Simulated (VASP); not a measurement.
Write the native input for VASP 6.6.1 that does the following.

```
Task                      : relaxation of the atoms
Functional                : r2SCAN
Potentials or basis       : VASP PAW PBE potentials, release 64 (Ir, C)
Cutoff                    : 520 eV
k mesh                    : 11 × 11 × 1
Occupations               : gaussian, width 0.1 eV
Spin                      : no spin polarisation
Dipole correction         : yes
Atoms held fixed (from 0) : [0, 1]
Further INCAR settings    : ALGO = Normal; EDIFF = 1e-06; IBRION = 2; EDIFFG = -0.03; NSW = 90
```

The system is Ir4C, a slab with vacuum.

```
CELL_PARAMETERS angstrom
2.71828 0.00000 0.00000
0.00000 2.71828 0.00000
0.00000 0.00000 24.76634
ATOMIC_POSITIONS crystal
Ir 0.50000 0.50000 0.34321
Ir 0.00000 0.00000 0.42082
Ir 0.50000 0.50000 0.49894
Ir 0.00000 0.00000 0.57258
C 0.00000 0.50000 0.64122
```

One way to write it, as run:

POSCAR

```
Ir4C
1.0
    2.7182807111      0.0000000000      0.0000000000
    0.0000000000      2.7182807111      0.0000000000
    0.0000000000      0.0000000000     24.7663441720
Ir C
4 1
Selective dynamics
Direct
    0.5000000000      0.5000000000      0.3432076991  F F F
    0.0000000000      0.0000000000      0.4208176488  F F F
    0.5000000000      0.5000000000      0.4989389497  T T T
    0.0000000000      0.0000000000      0.5725799416  T T T
    0.0000000000      0.5000000000      0.6412214814  T T T
```

INCAR.step1

```
SYSTEM = Ir4C
  PREC = Accurate
  ENCUT = 520
  ISMEAR = 0
  SIGMA = 0.1
  LREAL = .FALSE.
  LASPH = .TRUE.
  NELM = 60
  LDIPOL = .TRUE.
  IDIPOL = 3
  DIPOL = 0.5 0.5 0.495
  GGA = PE
  ALGO = Normal
  EDIFF = 1E-4
  LWAVE = .TRUE.
  LCHARG = .FALSE.
  KPAR = 2
```

INCAR.step2

```
SYSTEM = Ir4C
  PREC = Accurate
  ENCUT = 520
  EDIFF = 1E-6
  ISMEAR = 0
  SIGMA = 0.1
  LREAL = .FALSE.
  LASPH = .TRUE.
  NELM = 60
  ALGO = Normal
  ISIF = 2
  LWAVE = .FALSE.
  LCHARG = .FALSE.
  LDIPOL = .TRUE.
  IDIPOL = 3
  DIPOL = 0.5 0.5 0.495
  METAGGA = R2SCAN
  LMIXTAU = .TRUE.
  IBRION = 2
  NSW = 90
  EDIFFG = -0.03
  ISTART = 1
  KPAR = 2
```

KPOINTS

```
Automatic mesh
0
G
  11 11 1
  0 0 0
```

Potentials or basis: VASP PAW PBE potentials, release 64 (Ir, C).

Run with:

```sh
$ cat potpaw_PBE.64/Ir/POTCAR potpaw_PBE.64/C/POTCAR > POTCAR
$ cp INCAR.step1 INCAR
$ mpirun -np 2 vasp_std > vasp.out
$ cp INCAR.step2 INCAR
$ mpirun -np 2 vasp_std > vasp.out
```

Results of the run:

```
Energy gained by relaxing : 206.7 meV/atom
Ionic steps               : 16
Band gap on the k mesh    : zero (bands 20 and 21 overlap by 1.85 eV)
```

Caveat: spin-orbit coupling is left out, which moves the levels of the heavy elements.

Wall time 45 min on 2 MPI ranks on Intel(R) Xeon(R) 6975P-C (Granite Rapids), on a shared host, peak memory 0.39 GiB a rank.
